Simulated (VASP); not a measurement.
# SiTe7 (P4/m) in VASP: single point with PBE

Aim: the single point of SiTe7 with PBE.

All numbers are computed with VASP 6.6.1; they aren't measurements. Logs are shortened: lines on timing, memory, paths and dates and some standing lists are left out, and cuts for length are marked.

**1. The cell of the first run**

The typed cell holds 8 atoms: a = 8.493 Å, b = 8.493 Å, c = 5.297 Å, α = 90.00°, β = 90.00°, γ = 90.00°.

The cell was generated, and may not be a known phase.

**2. Single point, PBE**

Input file INCAR:

```
SYSTEM = SiTe7
PREC = Accurate
ENCUT = 500
EDIFF = 1E-6
ISMEAR = 0
SIGMA = 0.2
LREAL = .FALSE.
LASPH = .TRUE.
NELM = 120
ALGO = Normal
ISIF = 2
LWAVE = .FALSE.
LCHARG = .FALSE.
GGA = PE
NBANDS = 33
GGA_COMPAT = .FALSE.
```

Input file KPOINTS:

```
regular mesh
0
G
  2 2 3
  0 0 0
```

Input file POSCAR:

```
SiTe7
1.0
    8.4931256402      0.0000000000      0.0000000000
    0.0000000000      8.4931256402      0.0000000000
    0.0000000000      0.0000000000      5.2971298736
Si Te
1 7
Direct
    0.5000000000      0.5000000000      0.5000000000
    0.2777354823      0.7228215003      0.5000000000
    0.7222645177      0.2771784997      0.5000000000
    0.2771784997      0.2777354823      0.5000000000
    0.7228215003      0.7222645177      0.5000000000
    0.0000000000      0.5000000000      0.5000000000
    0.5000000000      0.0000000000      0.5000000000
    0.5000000000      0.5000000000      0.0000000000
```

Potentials or basis: VASP PAW PBE potentials, release 64 (Si, Te).

Started as:

```
$ cat potpaw_PBE.64/Si/POTCAR potpaw_PBE.64/Te/POTCAR > POTCAR
$ mpirun -np 1 vasp_std > vasp.out
```

OUTCAR:

```text
SYSTEM = SiTe7
   PREC = Accurate
   ENCUT = 500
   EDIFF = 1E-6
   ISMEAR = 0
   LREAL = .FALSE.
   LASPH = .TRUE.
   NELM = 120
   ISIF = 2
   GGA = PE

 ion  position               nearest neighbor table
   1  0.500  0.500  0.500-   8 2.65   8 2.65   4 2.67   5 2.67   2 2.67   3 2.67
   2  0.278  0.723  0.500-   1 2.67   7 3.02   6 3.02
   3  0.722  0.277  0.500-   1 2.67   7 3.02   6 3.02
   4  0.277  0.278  0.500-   1 2.67   6 3.02   7 3.02
   5  0.723  0.722  0.500-   1 2.67   6 3.02   7 3.02
   6  0.000  0.500  0.500-   4 3.02   5 3.02   2 3.02   3 3.02
   7  0.500  0.000  0.500-   2 3.02   3 3.02   4 3.02   5 3.02
   8  0.500  0.500  0.000-   1 2.65   1 2.65

  LATTYP: Found a simple tetragonal cell.
 ALAT       =     8.4931256402
 C/A-ratio  =     0.6236961630

  Lattice vectors:

 A1 = (   8.4931256402,   0.0000000000,   0.0000000000)
 A2 = (   0.0000000000,   8.4931256402,   0.0000000000)
 A3 = (   0.0000000000,   0.0000000000,   5.2971298736)

Analysis of symmetry for initial positions (statically):
=====================================================================
 Subroutine PRICEL returns:
 Original cell was already a primitive cell.

 Routine SETGRP: Setting up the symmetry group for a
 simple tetragonal supercell.

 Subroutine GETGRP returns: Found  8 space group operations
 (whereof  8 operations were pure point group operations)
 out of a pool of 16 trial point group operations.

The static configuration has the point symmetry C_4h.

Analysis of symmetry for dynamics (positions and initial velocities):
=====================================================================
 Subroutine PRICEL returns:
 Original cell was already a primitive cell.

 Routine SETGRP: Setting up the symmetry group for a
 simple tetragonal supercell.

 Subroutine GETGRP returns: Found  8 space group operations
 (whereof  8 operations were pure point group operations)
 out of a pool of 16 trial point group operations.

The dynamic configuration has the point symmetry C_4h.

 Subroutine INISYM returns: Found  8 space group operations
 (whereof  8 operations are pure point group operations),
 and found     1 'primitive' translations

----------------------------------------------------------------------------------------

                                     Primitive cell

  volume of cell :     382.0988

  direct lattice vectors                    reciprocal lattice vectors
     8.493125640  0.000000000  0.000000000     0.117742283  0.000000000  0.000000000
     0.000000000  8.493125640  0.000000000     0.000000000  0.117742283  0.000000000
     0.000000000  0.000000000  5.297129874     0.000000000  0.000000000  0.188781477

  length of vectors
     8.493125640  8.493125640  5.297129874     0.117742283  0.117742283  0.188781477

  position of ions in fractional coordinates (direct lattice)
     0.500000000  0.500000000  0.500000000
     0.277735482  0.722821500  0.500000000
     0.722264518  0.277178500  0.500000000
     0.277178500  0.277735482  0.500000000
     0.722821500  0.722264518  0.500000000
     0.000000000  0.500000000  0.500000000
     0.500000000  0.000000000  0.500000000
     0.500000000  0.500000000  0.000000000

  ion indices of the primitive-cell ions
   primitive index   ion index
                 1           1
                 2           2
                 3           3
                 4           4
                 5           5
                 6           6
                 7           7
                 8           8

----------------------------------------------------------------------------------------

 KPOINTS: regular mesh

Automatic generation of k-mesh.
 Grid dimensions read from file:
 generate k-points for:    2    2    3

 Generating k-lattice:

  Cartesian coordinates                     Fractional coordinates (reciprocal lattice)
     0.058871141  0.000000000  0.000000000     0.500000000  0.000000000  0.000000000
     0.000000000  0.058871141  0.000000000     0.000000000  0.500000000  0.000000000
     0.000000000  0.000000000  0.062927159     0.000000000  0.000000000  0.333333333

  Length of vectors
     0.058871141  0.058871141  0.062927159

  Shift w.r.t. Gamma in fractional coordinates (k-lattice)
     0.000000000  0.000000000  0.000000000

 Subroutine IBZKPT returns following result:
 ===========================================

 Found      6 irreducible k-points:

 Following reciprocal coordinates:
            Coordinates               Weight
  0.000000  0.000000  0.000000      1.000000
  0.500000  0.000000  0.000000      2.000000
  0.500000  0.500000  0.000000      1.000000
  0.000000  0.000000  0.333333      2.000000
  0.500000  0.000000  0.333333      4.000000
  0.500000  0.500000  0.333333      2.000000
   k-points           NKPTS =      6   k-points in BZ     NKDIM =      6   number of bands    NBANDS=     33
   number of dos      NEDOS =    301   number of ions     NIONS =      8
   total plane-waves  NPLWV = 163840
   dimension x,y,z NGX =    64 NGY =   64 NGZ =   40
   dimension x,y,z NGXF=   128 NGYF=  128 NGZF=   80
   ions per type =               1   7
   NGX,Y,Z   is equivalent  to a cutoff of  12.53, 12.53, 12.55 a.u.
   NGXF,Y,Z  is equivalent  to a cutoff of  25.05, 25.05, 25.11 a.u.
 SYSTEM =  SiTe7
   PREC   = accura    normal or accurate (medium, high low for compatibility)
   ISTART =      0    job   : 0-new  1-cont  2-samecut
   ICHARG =      2    charge: 1-file 2-atom 10-const
   ISPIN  =      1    spin polarized calculation?
   LNONCOLLINEAR =      F non collinear calculations
   LSORBIT =      F    spin-orbit coupling
   LASPH  =      T    aspherical Exc in radial PAW
   ENCUT  =  500.0 eV  36.75 Ry    6.06 a.u.  15.48 15.48  9.66*2*pi/ulx,y,z
   NELM   =    120;   NELMIN=  2; NELMDL= -5     # of ELM steps
   EDIFF  = 0.1E-05   stopping-criterion for ELM
   LREAL  =      F    real-space projection
   EDIFFG = 0.1E-04   stopping-criterion for IOM
   NSW    =      0    number of steps for IOM
   IBRION =     -1    ionic relax: 0-MD 1-quasi-New 2-CG
   NFREE  =      0    steps in history (QN), initial steepest desc. (CG)
   ISIF   =      2    stress and relaxation
   ISYM   =      2    0-nonsym 1-usesym 2-fastsym
   POTIM  = 0.5000    time-step for ionic-motion
   TEBEG  =    0.0;   TEEND  =   0.0 temperature during run
   PSTRESS=    0.0 pullay stress
   NELECT =      46.0000    total number of electrons
   NUPDOWN=      -1.0000    fix difference up-down
   EMIN   =  10.00;   EMAX   =-10.00  energy-range for DOS
   EFERMI =   0.00;   METHOD = LEGACY
   ISMEAR =     0;   SIGMA  =   0.20  broadening in eV -4-tet -1-fermi 0-gaus
   EFERMI_NEDOS =   21; number of points for ismear=-14 and -15
   IALGO  =     38    algorithm
   IMIX   =      4    mixing-type and parameters
     AMIX     =   0.40;   BMIX     =  1.00
     AMIX_MAG =   1.60;   BMIX_MAG =  1.00
  volume/ion in A,a.u.               =      47.76       322.32
  Fermi-wavevector in a.u.,A,eV,Ry     =   0.808355  1.527570  8.890564  0.653438
  Thomas-Fermi vector in A             =   1.917145
   LORBIT       =      0    0 simple, 1 ext, 2 COOP (PROOUT), +10 PAW based schemes
   GGA     = PE    functional components
   LHFCALC =     F    Hartree Fock is set to
   AEXX    =    0.0000 exact exchange contribution
   IVDW    =     0    specifies the selected vdW correction
   LEPSILON=     F    determine dielectric tensor
   LRPA    =     F    only Hartree local field effects (RPA)
 non-spin polarized calculation
 Gauss-broadening in eV      SIGMA  =   0.20
  energy-cutoff  :      500.00
  volume of cell :      382.10
 maximum number of plane-waves:      9738
 NGX is ok and might be reduce to    64

 number of electron      45.9999999 magnetization

 Free energy of the ion-electron system (eV)
  ---------------------------------------------------
  ext. energy  EPLUGINS =         0.00000000
  ---------------------------------------------------
  free energy    TOTEN  =       -25.04326856 eV

  energy without entropy =      -24.93530225  energy(sigma->0) =      -24.98928541

 E-fermi :   2.0315     XC(G=0):  -6.9745

 val. band max:        2.0084883082   @ k =   0.5000   0.0000   0.0000
 cond. band min:       2.0618807281   @ k =   0.5000   0.5000   0.0000
 fundamental gap:      0.0533924199
 Fermi energy:         2.0315367333

 k-point     1 :       0.0000    0.0000    0.0000
  band No.  band energies     occupation
      1     -10.8150      2.00000
      2      -9.1307      2.00000
      3      -8.9592      2.00000
      4      -8.9309      2.00000
      5      -8.9309      2.00000
      6      -8.1894      2.00000
[... 25 lines left out ...]
     32       7.0022      0.00000
     33       7.1323      0.00000

 k-point     2 :       0.5000    0.0000    0.0000
  band No.  band energies     occupation
      1     -10.6560      2.00000
      2      -9.8594      2.00000
      3      -9.0835      2.00000
      4      -8.8501      2.00000
      5      -8.3167      2.00000
      6      -7.5639      2.00000
[... 25 lines left out ...]
     32       6.6773      0.00000
     33       7.0726      0.00000

 k-point     3 :       0.5000    0.5000    0.0000
  band No.  band energies     occupation
      1     -10.4629      2.00000
      2      -9.8329      2.00000
      3      -9.8329      2.00000
      4      -8.4362      2.00000
      5      -8.2305      2.00000
      6      -7.4310      2.00000
[... 25 lines left out ...]
     32       6.5875      0.00000
     33       6.8859      0.00000

 k-point     4 :       0.0000    0.0000    0.3333
  band No.  band energies     occupation
      1     -10.6070      2.00000
      2      -9.0299      2.00000
      3      -8.9408      2.00000
      4      -8.8989      2.00000
      5      -8.8989      2.00000
      6      -8.1699      2.00000
[... 25 lines left out ...]
     32       7.0823      0.00000
     33       7.0826      0.00000

 k-point     5 :       0.5000    0.0000    0.3333
  band No.  band energies     occupation
      1     -10.3944      2.00000
      2      -9.8346      2.00000
      3      -9.0171      2.00000
      4      -8.8176      2.00000
      5      -8.2969      2.00000
      6      -8.0743      2.00000
[... 25 lines left out ...]
     32       6.9144      0.00000
     33       7.0905      0.00000

 k-point     6 :       0.5000    0.5000    0.3333
  band No.  band energies     occupation
      1     -10.0867      2.00000
      2      -9.8083      2.00000
      3      -9.8083      2.00000
      4      -8.7051      2.00000
      5      -8.4157      2.00000
      6      -7.4039      2.00000
[... 25 lines left out ...]
     32       6.0660      0.00000
     33       6.5118      0.00000

------------------------ aborting loop because EDIFF is reached ----------------------------------------

  FORCE on cell =-STRESS in cart. coord.  units (eV):
  Direction    XX          YY          ZZ          XY          YZ          ZX
  --------------------------------------------------------------------------------------
  -------------------------------------------------------------------------------------
  Total        0.1289631      0.1289631      1.8761133     -0.0000001      0.0000000     -0.0000000
  in kB        0.5407548      0.5407548      7.8667242     -0.0000003      0.0000000     -0.0000000
  external PRESSURE =       2.9827446 kB  Pullay stress =       0.0000000 kB

 VOLUME and BASIS-vectors are now :
 -----------------------------------------------------------------------------
  energy-cutoff  :      500.00
  volume of cell :      382.10
      direct lattice vectors                 reciprocal lattice vectors
     8.493125640  0.000000000  0.000000000     0.117742283  0.000000000  0.000000000
     0.000000000  8.493125640  0.000000000     0.000000000  0.117742283  0.000000000
     0.000000000  0.000000000  5.297129874     0.000000000  0.000000000  0.188781477

 POSITION                                       TOTAL-FORCE (eV/Angst)
 -----------------------------------------------------------------------------------
      4.24656      4.24656      2.64856         0.000000      0.000000     -0.000000
      2.35884      6.13901      2.64856        -0.012360     -0.007248     -0.000000
      6.13428      2.35411      2.64856         0.012360      0.007248     -0.000000
      2.35411      2.35884      2.64856         0.007248     -0.012360      0.000000
      6.13901      6.13428      2.64856        -0.007248      0.012360      0.000000
      0.00000      4.24656      2.64856         0.000000      0.000000     -0.000000
      4.24656      0.00000      2.64856         0.000000      0.000000     -0.000000
      4.24656      4.24656      0.00000         0.000000      0.000000     -0.000000
 -----------------------------------------------------------------------------------
    total drift:                                0.000000     -0.000000     -0.000000

  FREE ENERGIE OF THE ION-ELECTRON SYSTEM (eV)
  ---------------------------------------------------
  free  energy   TOTEN  =       -25.0432685624 eV

  energy  without entropy=      -24.9353022538  energy(sigma->0) =      -24.98928541
```

Wall time 100 s (1 thread of Intel Xeon 8481C, shared host); peak memory 0.41 GiB.

Results:

| Quantity | Value |
| --- | --- |
| Free energy | -25.0433 eV |
| Pressure | 0.3 GPa |
| Largest force | 0.014 eV/Å |
| Band gap on the k mesh | zero (bands 23 and 24 overlap by 0.61 eV) |

Forces in eV/Å, atoms in the order of the input:
```
Si   0.000  0.000  0.000
Te  -0.012 -0.007  0.000
Te   0.012  0.007  0.000
Te   0.007 -0.012  0.000
Te  -0.007  0.012  0.000
Te   0.000  0.000  0.000
Te   0.000  0.000  0.000
Te   0.000  0.000  0.000
```

Levels at points of the mesh, in eV from the Fermi level:
| k point | band 19 | band 20 | band 21 | band 22 | band 23 | band 24 | band 25 | band 26 | band 27 | band 28 |
| --- | --- | --- | --- | --- | --- | --- | --- | --- | --- | --- |
| (0.00, 0.00, 0.00) | -0.86 | -0.83 | -0.83 | -0.70 | -0.62 | -0.35 | -0.35 | -0.11 | 0.87 | 3.23 |
| (0.50, 0.00, 0.00) | -0.86 | -0.71 | -0.66 | -0.57 | -0.02 | 0.27 | 0.28 | 1.71 | 2.25 | 2.32 |
| (0.50, 0.50, 0.00) | -0.68 | -0.68 | -0.56 | -0.39 | -0.39 | 0.03 | 0.03 | 0.59 | 1.13 | 3.77 |

Caveat: the k points lie up to 0.40 Å⁻¹ apart, too coarse for converged energies and pressures of a metal; spin-orbit coupling is left out, which moves the levels of the heavy elements.

The gap in the log of VASP goes by the Fermi energy; the results here count the filled bands.